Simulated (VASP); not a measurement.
Write the native input for VASP 6.6.1 that does the following.

- Task: single point
- Functional: PBEsol
- Potentials or basis: VASP PAW PBE potentials, release 64 (Te, Ti_sv)
- Cutoff: 520 eV
- k mesh: 8 × 8 × 4
- Occupations: fermi-dirac, width 0.05 eV
- Spin: no spin polarisation
- Dipole correction: no
- Further INCAR settings: ALGO = Normal; EDIFF = 1e-07; NBANDS = 26

The structure of TiTe lies in POSCAR:

```
TiTe
1.0
    3.8420000000      0.0000000000      0.0000000000
   -1.9210000000      3.3272696013      0.0000000000
    0.0000000000      0.0000000000      6.4030000000
Te Ti
2 2
Direct
    0.6780480000      0.3333160000      0.7564290000
    0.3395530000      0.6661550000      0.2463310000
    0.0056240000      0.0033350000      0.4986600000
   -0.0102310000     -0.0019290000      0.0013040000
```

This cell differs from its parent crystal: atoms moved at random.

The input as run:

INCAR

```
SYSTEM = TiTe
  PREC = Accurate
  ENCUT = 520
  EDIFF = 1E-7
  ISMEAR = -1
  SIGMA = 0.05
  LREAL = .False.
  LASPH = .True.
  NELM = 80
  ALGO = Normal
  ISIF = 2
  LWAVE = .False.
  LCHARG = .False.
  GGA = PS
  NBANDS = 26
```

KPOINTS

```
Automatic mesh
0
Gamma
  8 8 4
  0 0 0
```

Potentials or basis: VASP PAW PBE potentials, release 64 (Te, Ti_sv).

The run is started by

```sh
$ cat potpaw_PBE.64/Te/POTCAR potpaw_PBE.64/Ti_sv/POTCAR > POTCAR
$ mpirun -np 1 vasp_std > vasp.out
```

It gave:

```yaml
Pressure: 3.8 GPa
Largest_force: 0.677 eV/Å
Band_gap_on_the_k_mesh: zero (band 18 reaches 10.34 eV, above the bottom of band 19 at 9.59 eV)
```

Caveat: the cell differs from its parent crystal (atoms moved at random); the PAW data sets were made with another functional, which shifts forces and pressure a little; spin-orbit coupling is left out, which moves the levels of the heavy elements.

Wall time 11 min on 1 thread of AMD EPYC 7R13, with other jobs on the host, peak memory 0.34 GiB.
